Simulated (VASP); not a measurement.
Write the native input for VASP 6.6.1 that does the following.

- Task: single point
- Functional: LDA
- Potentials or basis: VASP PAW LDA potentials, release 64 (Te)
- Cutoff: 500 eV
- k mesh: 5 × 5 × 5
- Occupations: methfessel-paxton, width 0.2 eV
- Spin: no spin polarisation
- Dipole correction: no
- Further INCAR settings: ALGO = Normal; EDIFF = 1e-06; NBANDS = 9

The structure of Te lies in POSCAR:

```
Te
1.0
    0.0000000000      2.9723950000      2.9723950000
    2.9723950000      0.0000000000      2.9723950000
    2.9723950000      2.9723950000      0.0000000000
Te
1
Direct
    0.5000000000      0.5000000000      0.5000000000
```

One way to write it, as run:

INCAR

```
SYSTEM = Te
ALGO = Normal
EDIFF = 1E-6
ENCUT = 500
GGA_COMPAT = .False.
ISIF = 2
ISMEAR = 1
LASPH = .True.
LCHARG = .False.
LREAL = .False.
LWAVE = .False.
NBANDS = 9
NELM = 120
PREC = Accurate
SIGMA = 0.2
```

KPOINTS

```
k-points
0
Gamma
  5 5 5
  0 0 0
```

Potentials or basis: VASP PAW LDA potentials, release 64 (Te).

The run is started by

```bash
$ cat potpaw_LDA.64/Te/POTCAR > POTCAR
$ mpirun -np 1 vasp_std > vasp.out
```

Results of the run:

```yaml
Pressure: -8.3 GPa
Band_gap_on_the_k_mesh: zero (band 3 reaches 2.04 eV, above the bottom of band 4 at 0.81 eV)
```

Caveat: the k points lie up to 0.37 Å⁻¹ apart; spin-orbit coupling is left out, which moves the levels of the heavy elements.

Wall time 5.2 s on 1 thread of Intel Xeon 8259CL (shared host), peak memory 0.14 GiB.
